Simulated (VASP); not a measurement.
# TaSnO in VASP: a series of runs

TaSnO is run at these levels: PBE; tasks: single point.

Everything below comes from runs of VASP 6.6.1. Logs are shortened: lines on timing, memory, paths and dates and some standing lists are left out, and cuts for length are marked.

## (1) The cell of the first run

The typed cell holds 3 atoms: a = 4.071 Å, b = 4.071 Å, c = 3.853 Å, α = 90.00°, β = 90.00°, γ = 90.00°.

The cell was generated, and may not be a known phase.

## (2) Single point, PBE

File INCAR:

```
SYSTEM = TaSnO
PREC = Accurate
ENCUT = 520
EDIFF = 1E-6
ISMEAR = 0
SIGMA = 0.2
LREAL = .FALSE.
LASPH = .TRUE.
NELM = 100
ALGO = Normal
ISIF = 2
LWAVE = .FALSE.
LCHARG = .FALSE.
GGA = PE
NBANDS = 22
```

File KPOINTS:

```
regular mesh
0
G
  6 6 5
  0 0 0
```

File POSCAR:

```
TaSnO
1.0
    4.0712921380      0.0000000000      0.0000000000
    0.0000000000      4.0712921380      0.0000000000
    0.0000000000      0.0000000000      3.8531121830
Ta Sn O
1 1 1
Direct
    0.0000000000      0.0000000000      0.2232740962
    0.5000000000      0.5000000000      0.2231438423
    0.0000000000      0.0000000000      0.7231721515
```

Potentials or basis: VASP PAW PBE potentials, release 64 (Ta_pv, Sn_d, O).

Started as:

```sh
$ cat potpaw_PBE.64/Ta_pv/POTCAR potpaw_PBE.64/Sn_d/POTCAR potpaw_PBE.64/O/POTCAR > POTCAR
$ mpirun -np 1 vasp_std > vasp.out
```

OUTCAR:

```text
SYSTEM = TaSnO
   PREC = Accurate
   ENCUT = 520
   EDIFF = 1E-6
   ISMEAR = 0
   LREAL = .FALSE.
   LASPH = .TRUE.
   NELM = 100
   ISIF = 2
   GGA = PE

 ion  position               nearest neighbor table
   1  0.000  0.000  0.223-   3 1.93   3 1.93   2 2.88   2 2.88   2 2.88   2 2.88
   2  0.500  0.500  0.223-   1 2.88   1 2.88   1 2.88   1 2.88
   3  0.000  0.000  0.723-   1 1.93   1 1.93

  LATTYP: Found a simple tetragonal cell.
 ALAT       =     4.0712921380
 C/A-ratio  =     0.9464101451

  Lattice vectors:

 A1 = (   4.0712921380,   0.0000000000,   0.0000000000)
 A2 = (   0.0000000000,   4.0712921380,   0.0000000000)
 A3 = (   0.0000000000,   0.0000000000,   3.8531121830)

Analysis of symmetry for initial positions (statically):
=====================================================================
 Subroutine PRICEL returns:
 Original cell was already a primitive cell.

 Routine SETGRP: Setting up the symmetry group for a
 simple tetragonal supercell.

 Subroutine GETGRP returns: Found  8 space group operations
 (whereof  8 operations were pure point group operations)
 out of a pool of 16 trial point group operations.

The static configuration has the point symmetry C_4v.

Analysis of symmetry for dynamics (positions and initial velocities):
=====================================================================
 Subroutine PRICEL returns:
 Original cell was already a primitive cell.

 Routine SETGRP: Setting up the symmetry group for a
 simple tetragonal supercell.

 Subroutine GETGRP returns: Found  8 space group operations
 (whereof  8 operations were pure point group operations)
 out of a pool of 16 trial point group operations.

The dynamic configuration has the point symmetry C_4v.

 Subroutine INISYM returns: Found  8 space group operations
 (whereof  8 operations are pure point group operations),
 and found     1 'primitive' translations

----------------------------------------------------------------------------------------

                                     Primitive cell

  volume of cell :      63.8670

  direct lattice vectors                    reciprocal lattice vectors
     4.071292138  0.000000000  0.000000000     0.245622266  0.000000000  0.000000000
     0.000000000  4.071292138  0.000000000     0.000000000  0.245622266  0.000000000
     0.000000000  0.000000000  3.853112183     0.000000000  0.000000000  0.259530466

  length of vectors
     4.071292138  4.071292138  3.853112183     0.245622266  0.245622266  0.259530466

  position of ions in fractional coordinates (direct lattice)
     0.000000000  0.000000000  0.223274096
     0.500000000  0.500000000  0.223143842
     0.000000000  0.000000000  0.723172152

  ion indices of the primitive-cell ions
   primitive index   ion index
                 1           1
                 2           2
                 3           3

----------------------------------------------------------------------------------------

 KPOINTS: regular mesh

Automatic generation of k-mesh.
 Grid dimensions read from file:
 generate k-points for:    6    6    5

 Generating k-lattice:

  Cartesian coordinates                     Fractional coordinates (reciprocal lattice)
     0.040937044  0.000000000  0.000000000     0.166666667  0.000000000  0.000000000
     0.000000000  0.040937044  0.000000000     0.000000000  0.166666667  0.000000000
     0.000000000  0.000000000  0.051906093     0.000000000  0.000000000  0.200000000

  Length of vectors
     0.040937044  0.040937044  0.051906093

  Shift w.r.t. Gamma in fractional coordinates (k-lattice)
     0.000000000  0.000000000  0.000000000

 Subroutine IBZKPT returns following result:
 ===========================================

 Found     30 irreducible k-points:

 Following reciprocal coordinates:
            Coordinates               Weight
  0.000000  0.000000  0.000000      1.000000
  0.166667  0.000000  0.000000      4.000000
  0.333333  0.000000  0.000000      4.000000
  0.500000  0.000000  0.000000      2.000000
  0.166667  0.166667  0.000000      4.000000
  0.333333  0.166667  0.000000      8.000000
[... 16 lines left out ...]
  0.333333  0.000000  0.400000      8.000000
  0.500000  0.000000  0.400000      4.000000
 [... further k-points ...]
   k-points           NKPTS =     30   k-points in BZ     NKDIM =     30   number of bands    NBANDS=     22
   number of dos      NEDOS =    301   number of ions     NIONS =      3
   total plane-waves  NPLWV =  27000
   dimension x,y,z NGX =    30 NGY =   30 NGZ =   30
   dimension x,y,z NGXF=    60 NGYF=   60 NGZF=   60
   ions per type =               1   1   1
   NGX,Y,Z   is equivalent  to a cutoff of  12.25, 12.25, 12.94 a.u.
   NGXF,Y,Z  is equivalent  to a cutoff of  24.50, 24.50, 25.89 a.u.
 SYSTEM =  TaSnO
   PREC   = accura    normal or accurate (medium, high low for compatibility)
   ISTART =      0    job   : 0-new  1-cont  2-samecut
   ICHARG =      2    charge: 1-file 2-atom 10-const
   ISPIN  =      1    spin polarized calculation?
   LNONCOLLINEAR =      F non collinear calculations
   LSORBIT =      F    spin-orbit coupling
   LASPH  =      T    aspherical Exc in radial PAW
   ENCUT  =  520.0 eV  38.22 Ry    6.18 a.u.   7.57  7.57  7.16*2*pi/ulx,y,z
   NELM   =    100;   NELMIN=  2; NELMDL= -5     # of ELM steps
   EDIFF  = 0.1E-05   stopping-criterion for ELM
   LREAL  =      F    real-space projection
   EDIFFG = 0.1E-04   stopping-criterion for IOM
   NSW    =      0    number of steps for IOM
   IBRION =     -1    ionic relax: 0-MD 1-quasi-New 2-CG
   NFREE  =      0    steps in history (QN), initial steepest desc. (CG)
   ISIF   =      2    stress and relaxation
   ISYM   =      2    0-nonsym 1-usesym 2-fastsym
   POTIM  = 0.5000    time-step for ionic-motion
   TEBEG  =    0.0;   TEEND  =   0.0 temperature during run
   PSTRESS=    0.0 pullay stress
   NELECT =      31.0000    total number of electrons
   NUPDOWN=      -1.0000    fix difference up-down
   EMIN   =  10.00;   EMAX   =-10.00  energy-range for DOS
   EFERMI =   0.00;   METHOD = LEGACY
   ISMEAR =     0;   SIGMA  =   0.20  broadening in eV -4-tet -1-fermi 0-gaus
   EFERMI_NEDOS =   21; number of points for ismear=-14 and -15
   IALGO  =     38    algorithm
   IMIX   =      4    mixing-type and parameters
     AMIX     =   0.40;   BMIX     =  1.00
     AMIX_MAG =   1.60;   BMIX_MAG =  1.00
  volume/ion in A,a.u.               =      21.29       143.67
  Fermi-wavevector in a.u.,A,eV,Ry     =   1.286580  2.431283 22.521548  1.655287
  Thomas-Fermi vector in A             =   2.418646
   LORBIT       =      0    0 simple, 1 ext, 2 COOP (PROOUT), +10 PAW based schemes
   GGA     = PE    functional components
   LHFCALC =     F    Hartree Fock is set to
   AEXX    =    0.0000 exact exchange contribution
   IVDW    =     0    specifies the selected vdW correction
   LEPSILON=     F    determine dielectric tensor
   LRPA    =     F    only Hartree local field effects (RPA)
 non-spin polarized calculation
 Gauss-broadening in eV      SIGMA  =   0.20
  energy-cutoff  :      520.00
  volume of cell :       63.87
 maximum number of plane-waves:      1736
   NGX = 15   NGY = 15   NGZ = 15

 number of electron      30.9999994 magnetization

 Free energy of the ion-electron system (eV)
  ---------------------------------------------------
  ext. energy  EPLUGINS =         0.00000000
  ---------------------------------------------------
  free energy    TOTEN  =       -23.07316087 eV

  energy without entropy =      -23.04489449  energy(sigma->0) =      -23.05902768

 E-fermi :   5.0416     XC(G=0): -10.1490

 val. band max:        5.0189291494   @ k =   0.5000   0.1667   0.4000
 cond. band min:       5.0858940386   @ k =   0.1667   0.1667   0.0000
 fundamental gap:      0.0669648892
 Fermi energy:         5.0416213152

 k-point     1 :       0.0000    0.0000    0.0000
  band No.  band energies     occupation
      1     -30.7613      2.00000
      2     -30.5022      2.00000
      3     -30.5022      2.00000
      4     -16.2042      2.00000
      5     -16.1450      2.00000
      6     -16.1225      2.00000
[... 14 lines left out ...]
     21       7.9552      0.00000
     22      11.7226      0.00000

 k-point     2 :       0.1667    0.0000    0.0000
  band No.  band energies     occupation
      1     -30.7610      2.00000
      2     -30.5076      2.00000
      3     -30.5027      2.00000
      4     -16.1994      2.00000
      5     -16.1371      2.00000
      6     -16.1236      2.00000
[... 14 lines left out ...]
     21       9.3401      0.00000
     22      12.3497      0.00000

 k-point     3 :       0.3333    0.0000    0.0000
  band No.  band energies     occupation
      1     -30.7605      2.00000
      2     -30.5184      2.00000
      3     -30.5038      2.00000
      4     -16.1902      2.00000
      5     -16.1258      2.00000
      6     -16.1215      2.00000
[... 14 lines left out ...]
     21      10.3556      0.00000
     22      11.5985      0.00000

 k-point     4 :       0.5000    0.0000    0.0000
  band No.  band energies     occupation
      1     -30.7602      2.00000
      2     -30.5238      2.00000
      3     -30.5043      2.00000
      4     -16.1857      2.00000
      5     -16.1269      2.00000
      6     -16.1212      2.00000
[... 14 lines left out ...]
     21      10.7780      0.00000
     22      11.9251      0.00000

 k-point     5 :       0.1667    0.1667    0.0000
  band No.  band energies     occupation
      1     -30.7607      2.00000
      2     -30.5089      2.00000
      3     -30.5064      2.00000
      4     -16.1970      2.00000
      5     -16.1330      2.00000
      6     -16.1240      2.00000
[... 14 lines left out ...]
     21      10.2924      0.00000
     22      12.4891      0.00000

 k-point     6 :       0.3333    0.1667    0.0000
  band No.  band energies     occupation
      1     -30.7602      2.00000
      2     -30.5177      2.00000
      3     -30.5077      2.00000
      4     -16.1906      2.00000
      5     -16.1264      2.00000
      6     -16.1262      2.00000
[... 14 lines left out ...]
     21      10.6759      0.00000
     22      12.2087      0.00000

 k-point     7 :       0.5000    0.1667    0.0000
  band No.  band energies     occupation
      1     -30.7599      2.00000
      2     -30.5225      2.00000
      3     -30.5079      2.00000
      4     -16.1866      2.00000
      5     -16.1274      2.00000
      6     -16.1240      2.00000
[... 324 lines left out ...]
      6     -16.1330      2.00000
[... 14 lines left out ...]
     21       8.3949      0.00000
     22      13.8615      0.00000

 k-point    21 :       0.0000    0.0000    0.4000
  band No.  band energies     occupation
      1     -30.8983      2.00000
      2     -30.4968      2.00000
      3     -30.4968      2.00000
      4     -16.1723      2.00000
      5     -16.1440      2.00000
      6     -16.1321      2.00000
[... 14 lines left out ...]
     21       9.3490      0.00000
     22      12.4735      0.00000

 k-point    22 :       0.1667    0.0000    0.4000
  band No.  band energies     occupation
      1     -30.8979      2.00000
      2     -30.5021      2.00000
      3     -30.4973      2.00000
      4     -16.1673      2.00000
      5     -16.1361      2.00000
      6     -16.1338      2.00000
[... 14 lines left out ...]
     21      11.0165      0.00000
     22      12.0025      0.00000

 k-point    23 :       0.3333    0.0000    0.4000
  band No.  band energies     occupation
      1     -30.8972      2.00000
      2     -30.5128      2.00000
      3     -30.4984      2.00000
      4     -16.1577      2.00000
      5     -16.1371      2.00000
      6     -16.1310      2.00000
[... 14 lines left out ...]
     21      10.4900      0.00000
     22      12.0050      0.00000

 k-point    24 :       0.5000    0.0000    0.4000
  band No.  band energies     occupation
      1     -30.8969      2.00000
      2     -30.5181      2.00000
      3     -30.4989      2.00000
      4     -16.1531      2.00000
      5     -16.1387      2.00000
      6     -16.1306      2.00000
[... 14 lines left out ...]
     21      11.3839      0.00000
     22      12.5673      0.00000

 [... further k-points ...]

------------------------ aborting loop because EDIFF is reached ----------------------------------------

  FORCE on cell =-STRESS in cart. coord.  units (eV):
  Direction    XX          YY          ZZ          XY          YZ          ZX
  --------------------------------------------------------------------------------------
  -------------------------------------------------------------------------------------
  Total       -0.1493519     -0.1493519      0.1401151      0.0000000      0.0000000      0.0000000
  in kB       -3.7466663     -3.7466663      3.5149504      0.0000000      0.0000000      0.0000000
  external PRESSURE =      -1.3261274 kB  Pullay stress =       0.0000000 kB

 VOLUME and BASIS-vectors are now :
 -----------------------------------------------------------------------------
  energy-cutoff  :      520.00
  volume of cell :       63.87
      direct lattice vectors                 reciprocal lattice vectors
     4.071292138  0.000000000  0.000000000     0.245622266  0.000000000  0.000000000
     0.000000000  4.071292138  0.000000000     0.000000000  0.245622266  0.000000000
     0.000000000  0.000000000  3.853112183     0.000000000  0.000000000  0.259530466

 POSITION                                       TOTAL-FORCE (eV/Angst)
 -----------------------------------------------------------------------------------
      0.00000      0.00000      0.86030         0.000000     -0.000000     -0.004178
      2.03565      2.03565      0.85980         0.000000      0.000000     -0.000295
      0.00000      0.00000      2.78646         0.000000     -0.000000      0.004473
 -----------------------------------------------------------------------------------
    total drift:                                0.000000      0.000000     -0.001071

  FREE ENERGIE OF THE ION-ELECTRON SYSTEM (eV)
  ---------------------------------------------------
  free  energy   TOTEN  =       -23.0731608685 eV

  energy  without entropy=      -23.0448944856  energy(sigma->0) =      -23.05902768
```

It took 57 s on 1 thread of Intel Xeon Platinum 8375C at 2.90GHz (Ice Lake), shared host; peak memory 0.19 GiB.

What came out:

```
Free energy            : -23.0732 eV
Pressure               : -0.1 GPa
Largest force          : 0.004 eV/Å
Band gap on the k mesh : zero (an odd number of electrons rules out a gap without spin polarisation)
```

Forces in eV/Å, atoms in the order of the input:
```
Ta   0.000  0.000 -0.004
Sn   0.000  0.000  0.000
O    0.000  0.000  0.004
```

Levels at points of the mesh, in eV from the Fermi level:
```tsv
k point	band 11	band 12	band 13	band 14	band 15	band 16	band 17	band 18	band 19	band 20
(0.00, 0.00, 0.00)	-4.20	-4.20	-3.97	-1.52	0.17	0.60	0.60	1.47	1.47	2.46
(0.50, 0.00, 0.00)	-4.70	-4.06	-3.90	-3.69	-2.30	-0.64	0.63	0.72	5.10	5.65
(0.50, 0.50, 0.00)	-4.96	-4.96	-3.87	-0.97	-0.97	0.07	0.07	0.44	1.22	2.65
```

Caveat: spin-orbit coupling is left out, which moves the levels of the heavy elements.

## (3) Single point, PBE

File INCAR:

```
  PREC = Accurate
  ENCUT = 520
  EDIFF = 1E-6
  ISMEAR = 0
  SIGMA = 0.2
  LREAL = F
  LASPH = T
  NELM = 60
  ALGO = Normal
  ISIF = 2
  LWAVE = F
  LCHARG = T
  GGA = PE
  LELF = T
  LVHAR = T
  NBANDS = 40
```

File KPOINTS:

```
regular mesh
0
Gamma
  6 6 4
```

File POSCAR:

```
TaSnO
1.0
    4.0615271233      0.0000000000      0.0000000000
    0.0000000000      4.0615271233      0.0000000000
    0.0000000000      0.0000000000      7.7157969667
Ta Sn O
2 2 2
Direct
    0.0000000000      0.0000000000      0.0000000000
    0.0000000000      0.0000000000      0.5000000000
    0.5000000000      0.5000000000      0.0000000000
    0.5000000000      0.5000000000      0.5000000000
    0.0000000000      0.0000000000      0.2500000000
    0.0000000000      0.0000000000      0.7500000000
```

Potentials or basis: VASP PAW PBE potentials, release 64 (Ta_pv, Sn_d, O).

Started as:

```sh
$ cat potpaw_PBE.64/Ta_pv/POTCAR potpaw_PBE.64/Sn_d/POTCAR potpaw_PBE.64/O/POTCAR > POTCAR
$ mpirun -np 1 vasp_std > vasp.out
```

Run time: 3 min. Hardware: 1 thread of Intel Xeon Platinum 8375C at 2.90GHz (Ice Lake), shared host; peak memory 0.3 GiB.

Results (log left out):

| Item | Value |
| --- | --- |
| Free energy | -46.1050 eV |
| Pressure | 0.1 GPa |
| Band gap on the k mesh | zero (bands 31 and 32 overlap by 1.12 eV) |

Stress tensor (GPa, compression positive):
```
-0.43  0.00  0.00
 0.00 -0.43  0.00
 0.00  0.00  1.16
```

Levels at points of the mesh, in eV from the Fermi level:
```tsv
k point	band 29	band 30	band 31	band 32	band 33	band 34
(0.00, 0.00, 0.00)	-1.21	0.19	0.30	0.61	0.61	1.50
(0.50, 0.00, 0.00)	-2.30	-2.02	-0.66	-0.05	0.64	0.74
(0.50, 0.50, 0.00)	-0.94	-0.94	-0.56	0.07	0.07	0.47
(0.00, 0.00, 0.50)	-0.35	-0.35	0.24	0.24	1.29	1.29
(0.50, 0.00, 0.50)	-2.16	-2.16	0.33	0.33	0.81	0.81
(0.50, 0.50, 0.50)	-1.47	-1.47	0.66	0.66	0.92	0.92
```

Caveat: spin-orbit coupling is left out, which moves the levels of the heavy elements.

## (4) Single point, PBE

This run uses another cell than the first one, of 21.21 Å³/atom.

File INCAR:

```
PREC     = Accurate       # precision mode
ENCUT    = 520            # plane-wave cutoff, eV
EDIFF    = 1E-7           # SCF threshold, eV
ISMEAR   = 0              # smearing method
SIGMA    = 0.1            # smearing width, eV
LREAL    = F              # projectors in reciprocal space
LASPH    = T              # aspherical terms in the spheres
NELM     = 100            # most SCF steps
ALGO     = Normal         # electronic algorithm
ISIF     = 2              # what is computed and relaxed
LWAVE    = F              # write WAVECAR
LCHARG   = F              # write CHGCAR
GGA      = PE             # functional
NBANDS   = 22             # bands
```

File KPOINTS:

```
Automatic mesh
0
Gamma
  10 10 10
```

File POSCAR:

```
TaSnO
1.0
    4.0615271233      0.0000000000      0.0000000000
    0.0000000000      4.0615271233      0.0000000000
    0.0000000000      0.0000000000      3.8578984834
Ta Sn O
1 1 1
Direct
    0.0000000000      0.0000000000      0.0000000000
    0.5000000000      0.5000000000      0.0000000000
    0.0000000000      0.0000000000      0.5000000000
```

Started as:

```sh
$ cat potpaw_PBE.64/Ta_pv/POTCAR potpaw_PBE.64/Sn_d/POTCAR potpaw_PBE.64/O/POTCAR > POTCAR
$ mpirun -np 1 vasp_std > vasp.out
```

It took 3 min on 1 thread of Intel Xeon Platinum 8375C at 2.90GHz (Ice Lake), shared host; peak memory 0.31 GiB.

Results (log left out):

- Free energy: -23.0533 eV
- Pressure: 0.2 GPa
- Band gap on the k mesh: zero (an odd number of electrons rules out a gap without spin polarisation)

Stress tensor (GPa, compression positive):
```
-0.12  0.00  0.00
 0.00 -0.12  0.00
 0.00  0.00  0.76
```

Levels at points of the mesh, in eV from the Fermi level:
| k point | band 13 | band 14 | band 15 | band 16 | band 17 | band 18 | band 19 | band 20 |
| --- | --- | --- | --- | --- | --- | --- | --- | --- |
| (0.00, 0.00, 0.00) | -3.96 | -1.49 | 0.22 | 0.63 | 0.63 | 1.52 | 1.52 | 2.45 |
| (0.50, 0.00, 0.00) | -3.88 | -3.65 | -2.27 | -0.64 | 0.66 | 0.77 | 5.12 | 5.71 |
| (0.50, 0.50, 0.00) | -3.85 | -0.93 | -0.93 | 0.09 | 0.09 | 0.50 | 1.27 | 2.72 |
| (0.00, 0.00, 0.50) | -5.31 | -1.90 | -1.19 | 0.33 | 1.65 | 1.65 | 3.61 | 3.61 |
| (0.50, 0.00, 0.50) | -5.27 | -4.22 | -2.00 | -0.05 | 0.90 | 3.65 | 3.79 | 3.84 |
| (0.50, 0.50, 0.50) | -5.73 | -1.48 | -1.48 | -0.57 | 0.83 | 1.35 | 3.14 | 3.14 |

Caveat: spin-orbit coupling is left out, which moves the levels of the heavy elements.

(Part 1 of 2 ends here.)

The gap in the log of VASP goes by the Fermi energy; the results here count the filled bands.